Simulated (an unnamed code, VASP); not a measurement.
V3Br in VASP and in the unnamed code

Contents of INCAR:

```
SYSTEM = V3Br
PREC = Accurate ; ENCUT = 600
EDIFF = 1E-6 ; ISMEAR = 0
SIGMA = 0.1 ; LREAL = .FALSE.
LASPH = .TRUE. ; NELM = 100
ALGO = Normal ; ISIF = 3
LWAVE = .FALSE. ; LCHARG = .FALSE.
GGA = PE ; IBRION = 2
NSW = 90 ; EDIFFG = -0.04
```

The input KPOINTS:

```
Automatic mesh
0
G
  6 6 6
  0 0 0
```

Contents of POSCAR:

```
V3Br
1.0
   -1.9731619123      1.9731619123      4.4075824535
    1.9731619123     -1.9731619123      4.4075824535
    1.9731619123      1.9731619123     -4.4075824535
V Br
3 1
Direct
    0.5000000000      0.5000000000      0.0000000000
    0.2500000000      0.7500000000      0.5000000000
    0.7500000000      0.2500000000      0.5000000000
    0.0000000000      0.0000000000      0.0000000000
```

Input for the unnamed code:

```yaml
crystal:
  lattice:
    - [-1.9731619123, 1.9731619123, 4.4075824535]
    - [1.9731619123, -1.9731619123, 4.4075824535]
    - [1.9731619123, 1.9731619123, -4.4075824535]
  atoms:
    - { symbol: V, position: [0.5, 0.5, 0.0] }
    - { symbol: V, position: [0.25, 0.75, 0.5] }
    - { symbol: V, position: [0.75, 0.25, 0.5] }
    - { symbol: Br, position: [0.0, 0.0, 0.0] }
basis:
  ecutwfc: 420
kpoints:
  mp_grid: { grid: [6, 6, 6] }
hamiltonian:
  xc: pbe
scf:
  occupations: { method: gaussian, width: 0.1 }
  lower_state_search: "off"
output:
  forces: true
  stress: true
  eigenvalues: true
relax:
  adjacent_minimum: "off"
  f_tol: 0.04
  max_steps: 70
  cell: { stress_tol: 0.4 }
```

Alike in both runs: task relaxation of cell and atoms; functional PBE; k mesh 6 × 6 × 6; occupations gaussian, width 0.1 eV; no spin polarisation.

|  | VASP | unnamed code |
| --- | --- | --- |
| version | VASP 6.6.1 | unnamed code |
| potentials or method | VASP PAW PBE potentials, release 64 (V_sv, Br), cutoff 600 eV | scalar-relativistic, plane waves, PAW |
| valence electrons in the cell | 46 | 46 |

The unnamed code gave:

```
gap on the k mesh at the Fermi level, each at its own relaxed structure (eV) : none
relaxed volume (Å³/atom)                                                     : 14.37
relaxed cell length with the largest relative difference (Å)                 : 5.206
```

What did VASP give for the same quantities?

gap on the k mesh at the Fermi level, each at its own relaxed structure (eV): none; relaxed volume (Å³/atom): 14.39; relaxed cell length with the largest relative difference (Å): 5.204.

A gap of «none» marks a metal or a gap that the smearing closes.

The k mesh is coarse, so the values compare programs but aren't converged. Noted on VASP's run: the volume moved by over 15 %.

Run times:

- unnamed code: 30 s of wall time on 1 thread of an Arm Neoverse V2, started by `dft run input.yaml --threads 1 --pin off --max-ram 2560MiB --backend cpu --events-out ev --progress --plain --runs-dir out`.

Each run was timed once on a host shared with other jobs, which can slow it. The unnamed code's time covers its whole relaxation, of 8 steps. The unnamed code was a development build. These times show the scale of the cost.
